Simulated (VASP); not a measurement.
# Ga48CuN48 (a cell with a defect) in VASP: a series of runs

Runs on Ga48CuN48 (a cell with a defect). Level: PBE. Tasks: single point.

Everything below comes from runs of VASP 6.6.1. Logs are shortened: lines on timing, memory, paths and dates and some standing lists are left out, and cuts for length are marked.

## 1. The cell of the first run

The cell holds a defect, 97 atoms: a = 11.150 Å, b = 11.150 Å, c = 10.487 Å, α = 90.00°, β = 90.00°, γ = 120.00°.

## 2. Single point, PBE

INCAR reads:

```
PREC = Accurate
ENCUT = 520
EDIFF = 1E-6
ISMEAR = -1
SIGMA = 0.01
LREAL = Auto
LASPH = T
NELM = 60
ALGO = Normal
ISIF = 2
LWAVE = F
LCHARG = T
GGA = PE
LELF = T
LVHAR = T
NELECT = 874.0
NBANDS = 492
LUSENCCL = F
```

KPOINTS reads:

```
Automatic mesh
0
Gamma
  1 1 1
  0.25 0.25 0.25
```

POSCAR reads:

```
Ga48CuN48
1.0
    9.6558640400      5.5748157000      0.0000000000
   -9.6558640400      5.5748157000      0.0000000000
    0.0000000000      0.0000000000     10.4870679900
Ga N Cu
48 48 1
Direct
    0.0004496646      0.1656144799      0.2497722912
    0.1650499792     -0.0002701821      0.2497937462
    0.3293624384      0.3334985778      0.2505974980
    0.0023826423      0.3334374279      0.5015477162
    0.1661891703      0.1661818173      0.4996792245
    0.3309008516     -0.0022969841      0.5015585867
   -0.0001066465      0.1663939374      0.7496450874
    0.1663937825      0.0002931629      0.7496463270
    0.3317214825      0.3334958447      0.7471948315
    0.0006445797      0.3334215312      0.9987298652
    0.1651845063      0.1659927199      0.9992903650
    0.3325907591     -0.0006068695      0.9987660049
    0.0041285571      0.6709299923      0.2506264861
    0.1683095107      0.5013506540      0.2497770590
    0.3329282485      0.8318523199      0.2497940323
   -0.0001737345      0.8338960045      0.4996939092
    0.1670942271      0.6666291191      0.4996943860
    0.3334436352      0.5006990971      0.4996802734
    0.0016607348      0.6684625843      0.7471882520
    0.1669788234      0.5005838728      0.7496491877
    0.3334918625      0.8331963923      0.7496466131
    0.0006450128      0.8348918463      0.9992816877
    0.1680903038      0.6674472728      0.9992817830
    0.3326184285      0.5008763900      0.9992827366
    0.4886816933      0.1554848932      0.2579127934
    0.6666951579     -0.0038366530      0.2505981655
    0.8446756460      0.3335430348      0.2578883824
    0.4987008271      0.3334436328      0.5002382940
    0.6666406576      0.1655029055      0.5002389615
    0.8338971640      0.0002459271      0.4996800827
    0.4993674934      0.1661703826      0.7472940013
    0.6666942463     -0.0014762015      0.7471950222
    0.8340174814      0.3334937603      0.7473012483
    0.4932116250      0.3334286171      0.9913797651
    0.6666268505      0.1600115979      0.9913791929
    0.8340744264     -0.0005808636      0.9992845484
    0.4988124000      0.6672510808      0.2497716237
    0.6667435548      0.5114792518      0.2578880963
    0.8345477633      0.8351108408      0.2497764869
    0.4993795821      0.8329907418      0.4996795105
    0.6666341470      0.6691847214      0.5015470487
    0.8345803964      0.5013828714      0.5002320959
    0.4995919334      0.6666950526      0.7496443246
    0.6666912474      0.5008198149      0.7473006762
    0.8337813926      0.8337804606      0.7496489016
    0.4991902952      0.8319853704      0.9992899836
    0.6666201246      0.6674453226      0.9987291977
    0.8401008933      0.5069020220      0.9913617429
    0.0000996584      0.1667512386      0.4376147846
    0.1665575311      0.0000917448      0.4376388142
    0.3327331095      0.3335009330      0.4381009072
    0.0035699353      0.3333951055      0.1872544358
    0.1662419262      0.1661559681      0.1874038580
    0.3295941855     -0.0036038573      0.1872994436
   -0.0006101626      0.1664079306      0.9377844226
    0.1669108182      0.0007944568      0.9377800363
    0.3294029328      0.3334928827      0.9355370833
    0.0008997300      0.3334097971      0.6884356053
    0.1660382383      0.1662428808      0.6873979464
    0.3323215921     -0.0008765543      0.6884503855
    0.0006709882      0.6674732519      0.4381264625
    0.1668353023      0.5002391268      0.4376176453
    0.3332894680      0.8333596824      0.4376388142
   -0.0002401089      0.8338230020      0.1873987088
    0.1670212524      0.6665623582      0.1873987088
    0.3334394187      0.5006326386      0.1873991855
    0.0039950341      0.6707967800      0.9355177262
    0.1664465848      0.5005634475      0.9377923371
    0.3339922596      0.8337125311      0.9377800363
    0.0000219095      0.8339954375      0.6874065284
    0.1671938710      0.6668238347      0.6874066237
    0.3331959502      0.5005867702      0.6873996628
    0.4988482353      0.1656505032      0.4416581455
    0.6666988446     -0.0004644433      0.4381021468
    0.8345479803      0.3334969113      0.4416324948
    0.4947840480      0.3333007262      0.1892332539
    0.6664980275      0.1615849529      0.1892338261
    0.8338303051      0.0002419316      0.1874003298
    0.4988590674      0.1656602996      0.9359883057
    0.6666912917     -0.0037961937      0.9355370833
    0.8345036374      0.3335046610      0.9359780073
    0.4993510169      0.3334151676      0.6879892461
    0.6666131208      0.1661528844      0.6879901996
    0.8337854168     -0.0000017996      0.6873999489
    0.4999483681      0.6669020445      0.4376142125
    0.6666949023      0.5013499893      0.4416320181
    0.8334370534      0.8336379676      0.4376173592
    0.4993545642      0.8330446396      0.1874037626
    0.6665924838      0.6703715346      0.1872535776
    0.8384957586      0.5052984407      0.1892663423
    0.4996065683      0.6661919710      0.9377837551
    0.6667035388      0.5013060153      0.9359767677
    0.8337618124      0.8332491706      0.9377919557
    0.4994409009      0.8328402721      0.6873980417
    0.6666083830      0.6677019154      0.6884345564
    0.8338689245      0.5006702603      0.6879799966
    0.6667524342      0.3335534593      0.1314620065
```

Potentials or basis: VASP PAW PBE potentials, release 64 (Ga_d, N, Cu).

Started as:

```bash
$ cat potpaw_PBE.64/Ga_d/POTCAR potpaw_PBE.64/N/POTCAR potpaw_PBE.64/Cu/POTCAR > POTCAR
$ mpirun -np 1 vasp_std > vasp.out
```

OUTCAR:

```text
PREC = Accurate
   ENCUT = 520
   EDIFF = 1E-6
   ISMEAR = -1
   LREAL = Auto
   LASPH = T
   NELM = 60
   ISIF = 2
   GGA = PE
   NELECT = 874.0

 ion  position               nearest neighbor table
   1  0.000  0.166  0.250-  53 1.96  78 1.96  52 1.97  49 1.97
   2  0.165  1.000  0.250-  64 1.96  53 1.96  54 1.97  50 1.97
   3  0.329  0.333  0.251-  76 1.95  66 1.96  53 1.96  51 1.97
   4  0.002  0.333  0.502-  58 1.96  49 1.96  62 1.96  75 1.97
   5  0.166  0.166  0.500-  50 1.96  49 1.97  59 1.97  51 1.97
   6  0.331  0.998  0.502-  60 1.96  63 1.96  50 1.96  73 1.98
[... 75 lines left out ...]
  82  0.499  0.333  0.688-  31 1.97  44 1.97  28 1.97   9 1.97
  83  0.667  0.166  0.688-  31 1.97  33 1.97  29 1.97  32 1.97
  84  0.834  1.000  0.687-  32 1.96  45 1.96   7 1.97  30 1.97
  85  0.500  0.667  0.438-  41 1.96  18 1.97  40 1.97  37 1.97
  86  0.667  0.501  0.442-  38 1.93  42 1.97  28 1.97  41 1.97
  87  0.833  0.834  0.438-  16 1.96  41 1.96  30 1.97  39 1.97
  88  0.499  0.833  0.187-  37 1.96  26 1.96  15 1.96  46 1.97
  89  0.667  0.670  0.187-  38 1.92  37 1.97  39 1.97  47 1.98
  90  0.838  0.505  0.189-  13 1.96  97 2.01  48 2.08  38 2.08  27 2.08
  91  0.500  0.666  0.938-  46 1.96  24 1.96  47 1.96  43 1.97
  92  0.667  0.501  0.936-  47 1.97  44 1.98  48 1.99  34 1.99
  93  0.834  0.833  0.938-  36 1.96  22 1.96  47 1.96  45 1.97
  94  0.499  0.833  0.687-  32 1.96  21 1.96  43 1.96  40 1.97
  95  0.667  0.668  0.688-  41 1.96  44 1.96  43 1.96  45 1.97
  96  0.834  0.501  0.688-  33 1.97  44 1.97  42 1.97  19 1.97
  97  0.667  0.334  0.131-  90 2.01  77 2.01  76 2.01  27 2.39  38 2.39  25 2.39  48 2.43  34 2.43
                            35 2.43

  LATTYP: Found a hexagonal cell.
 ALAT       =    11.1496314041
 C/A-ratio  =     0.9405753078

  Lattice vectors:

 A1 = (   9.6558640400,   5.5748157000,   0.0000000000)
 A2 = (  -9.6558640400,   5.5748157000,   0.0000000000)
 A3 = (   0.0000000000,   0.0000000000,  10.4870679900)

Analysis of symmetry for initial positions (statically):
=====================================================================
 Subroutine PRICEL returns:
 Original cell was already a primitive cell.

 Routine SETGRP: Setting up the symmetry group for a
 hexagonal supercell.

 Subroutine GETGRP returns: Found  2 space group operations
 (whereof  1 operations were pure point group operations)
 out of a pool of 24 trial point group operations.

[... 287 lines left out ...]
   EDIFFG = 0.1E-04   stopping-criterion for IOM
   NSW    =      0    number of steps for IOM
   IBRION =     -1    ionic relax: 0-MD 1-quasi-New 2-CG
   NFREE  =      0    steps in history (QN), initial steepest desc. (CG)
   ISIF   =      2    stress and relaxation
   ISYM   =      2    0-nonsym 1-usesym 2-fastsym
   POTIM  = 0.5000    time-step for ionic-motion
   TEBEG  =    0.0;   TEEND  =   0.0 temperature during run
   PSTRESS=    0.0 pullay stress
   NELECT =     874.0000    total number of electrons
   NUPDOWN=      -1.0000    fix difference up-down
   EMIN   =  10.00;   EMAX   =-10.00  energy-range for DOS
   EFERMI =   0.00;   METHOD = LEGACY
   ISMEAR =    -1;   SIGMA  =   0.01  broadening in eV -4-tet -1-fermi 0-gaus
   EFERMI_NEDOS =   21; number of points for ismear=-14 and -15
   IALGO  =     38    algorithm
   IMIX   =      4    mixing-type and parameters
     AMIX     =   0.40;   BMIX     =  1.00
     AMIX_MAG =   1.60;   BMIX_MAG =  1.00
  volume/ion in A,a.u.               =      11.64        78.55
  Fermi-wavevector in a.u.,A,eV,Ry     =   1.503177  2.840592 30.742915  2.259540
  Thomas-Fermi vector in A             =   2.614321
   LORBIT       =      0    0 simple, 1 ext, 2 COOP (PROOUT), +10 PAW based schemes
   GGA     = PE    functional components
   LHFCALC =     F    Hartree Fock is set to
   AEXX    =    0.0000 exact exchange contribution
   IVDW    =     0    specifies the selected vdW correction
   LEPSILON=     F    determine dielectric tensor
   LRPA    =     F    only Hartree local field effects (RPA)
 non-spin polarized calculation
  energy-cutoff  :      520.00
  volume of cell :     1129.03
 maximum number of plane-waves:     30402
 NGX is ok and might be reduce to    84
   NGX = 41   NGY = 41   NGZ = 39

 number of electron     873.9999779 magnetization

 Free energy of the ion-electron system (eV)
  ---------------------------------------------------
  ext. energy  EPLUGINS =         0.00000000
  ---------------------------------------------------
  free energy    TOTEN  =      -590.23020673 eV

  energy without entropy =     -590.23020673  energy(sigma->0) =     -590.23020673

 E-fermi :   5.4412     XC(G=0): -11.5712

 val. band max:        5.1904123708   @ k =  -0.2500   0.5000   0.2500
 cond. band min:       8.0408639236   @ k =   0.5000   0.2500   0.2500
 fundamental gap:      2.8504515528
 Fermi energy:         5.4411511980

 k-point     1 :       0.2500    0.2500    0.2500
  band No.  band energies     occupation
      1     -10.4899      2.00000
      2     -10.3405      2.00000
      3     -10.3182      2.00000
      4     -10.2198      2.00000
      5     -10.1111      2.00000
      6     -10.0942      2.00000
[... 1797 lines left out ...]
    448       9.6839      0.00000
    449       9.7030      0.00000
 [bands above 449 left out]

------------------------ aborting loop because EDIFF is reached ----------------------------------------

  FORCE on cell =-STRESS in cart. coord.  units (eV):
  Direction    XX          YY          ZZ          XY          YZ          ZX
  --------------------------------------------------------------------------------------
  -------------------------------------------------------------------------------------
  Total        2.8697217      2.3285819      2.7674589      0.0000000     -0.0298880      0.0000000
  in kB        4.0723456      3.3044286      3.9272271      0.0000000     -0.0424133      0.0000000
  external PRESSURE =       3.7680004 kB  Pullay stress =       0.0000000 kB

 VOLUME and BASIS-vectors are now :
 -----------------------------------------------------------------------------
  energy-cutoff  :      520.00
  volume of cell :     1129.03
      direct lattice vectors                 reciprocal lattice vectors
     9.655864040  5.574815700  0.000000000     0.051782005  0.089689064 -0.000000000
    -9.655864040  5.574815700  0.000000000    -0.051782005  0.089689064  0.000000000
     0.000000000  0.000000000 10.487067990     0.000000000 -0.000000000  0.095355537

 POSITION                                       TOTAL-FORCE (eV/Angst)
 -----------------------------------------------------------------------------------
     -1.59481      0.92578      2.61938        -0.000236     -0.009472      0.000932
     -8.05956      6.49343      2.61960         0.001401     -0.008099      0.001850
     -0.03994      3.69533      2.62803         0.000323     -0.011664      0.003774
     -3.19662      1.87213      5.25977         0.001208      0.006930      0.002027
      0.00007      1.85291      5.24017         0.001385      0.007551     -0.001017
     -6.43855      7.40672      5.25988         0.000000      0.004181      0.003895
[... 89 lines left out ...]
      3.21732      7.43981      7.21489         0.000000      0.009878      0.005190
      3.21732      5.57652      1.37865         0.000000     -0.004045     -0.022129
 -----------------------------------------------------------------------------------
    total drift:                                0.363834     -0.001404      0.037204

  FREE ENERGIE OF THE ION-ELECTRON SYSTEM (eV)
  ---------------------------------------------------
  free  energy   TOTEN  =      -590.2302067307 eV

  energy  without entropy=     -590.2302067307  energy(sigma->0) =     -590.23020673
```

It took 11 min on 1 × NVIDIA H100 80GB with 1 thread of AMD EPYC 7R13 (Zen 3), shared host; peak memory 2.8 GiB.

What came out:

```yaml
Free_energy: -590.2302 eV
Largest_force: 0.039 eV/Å
```

Forces on the atoms (eV/Å):
```
Ga   0.000 -0.009  0.001
Ga   0.001 -0.008  0.002
Ga   0.000 -0.012  0.004
Ga   0.001  0.007  0.002
Ga   0.001  0.008 -0.001
Ga   0.000  0.004  0.004
Ga   0.000 -0.009 -0.002
Ga   0.000 -0.009 -0.001
Ga  -0.001 -0.011  0.000
Ga   0.002  0.008  0.003
Ga   0.001  0.008  0.003
Ga   0.000  0.005  0.002
Ga   0.000 -0.012  0.005
Ga  -0.001 -0.011  0.001
Ga  -0.001 -0.008  0.002
Ga   0.001  0.006 -0.001
Ga  -0.001  0.006 -0.001
Ga   0.001  0.007 -0.002
Ga   0.000 -0.008 -0.001
Ga   0.000 -0.010 -0.001
Ga   0.000 -0.009 -0.001
Ga   0.001  0.007  0.003
Ga  -0.001  0.007  0.003
Ga   0.001  0.005  0.002
Ga   0.000 -0.029  0.011
Ga   0.000 -0.012  0.004
Ga   0.018  0.002  0.017
Ga   0.000  0.007 -0.004
Ga   0.000  0.007 -0.004
Ga  -0.001  0.007 -0.002
Ga   0.000 -0.012  0.000
Ga   0.001 -0.011  0.000
Ga   0.000 -0.010 -0.004
Ga  -0.018 -0.008 -0.015
Ga   0.018 -0.008 -0.015
Ga  -0.001  0.005  0.002
Ga   0.000 -0.009  0.001
Ga  -0.018  0.002  0.017
Ga   0.001 -0.011  0.001
Ga  -0.001  0.008 -0.001
Ga  -0.001  0.007  0.002
Ga   0.000  0.006 -0.004
Ga   0.000 -0.009 -0.002
Ga   0.000 -0.010 -0.004
Ga   0.000 -0.010 -0.001
Ga  -0.001  0.008  0.003
Ga  -0.002  0.008  0.003
Ga   0.000  0.031 -0.017
N   -0.001 -0.007 -0.002
N   -0.001 -0.007 -0.003
N    0.001 -0.007 -0.001
N   -0.004  0.008  0.001
N   -0.004  0.010  0.000
N    0.000  0.017 -0.001
N   -0.001 -0.009 -0.002
N    0.000 -0.006 -0.001
N    0.003 -0.004 -0.001
N    0.000  0.010  0.003
N   -0.001  0.011  0.003
N    0.000  0.010  0.002
N    0.000 -0.008 -0.003
N    0.000 -0.008 -0.002
N    0.001 -0.007 -0.003
N    0.000  0.008 -0.001
N    0.000  0.008 -0.001
N    0.001  0.015 -0.001
N    0.000 -0.012  0.002
N    0.000 -0.007 -0.003
N    0.000 -0.006 -0.001
N    0.000  0.009  0.003
N    0.000  0.009  0.003
N    0.001  0.010  0.003
N    0.000 -0.004 -0.006
N   -0.001 -0.007 -0.001
N   -0.003 -0.008 -0.006
N   -0.028 -0.004  0.007
N    0.028 -0.004  0.007
N   -0.001  0.015 -0.001
N    0.000 -0.005 -0.001
N   -0.003 -0.004 -0.001
N   -0.001 -0.008  0.001
N    0.000  0.011  0.004
N    0.000  0.011  0.004
N   -0.001  0.010  0.003
N    0.001 -0.007 -0.002
N    0.003 -0.008 -0.006
N    0.000 -0.008 -0.002
N    0.004  0.010  0.000
N    0.004  0.008  0.001
N    0.000  0.038  0.006
N    0.001 -0.009 -0.002
N    0.001 -0.008  0.001
N    0.000 -0.007 -0.003
N    0.001  0.011  0.003
N    0.000  0.010  0.003
N    0.000  0.010  0.005
Cu   0.000 -0.004 -0.022
```

Caveat: the cell carries a net charge on a neutralising background, which shifts energy and pressure; the cell is charged against a uniform background, so pressure and absolute levels hang on convention.

(Continued in part 2 of 2.)
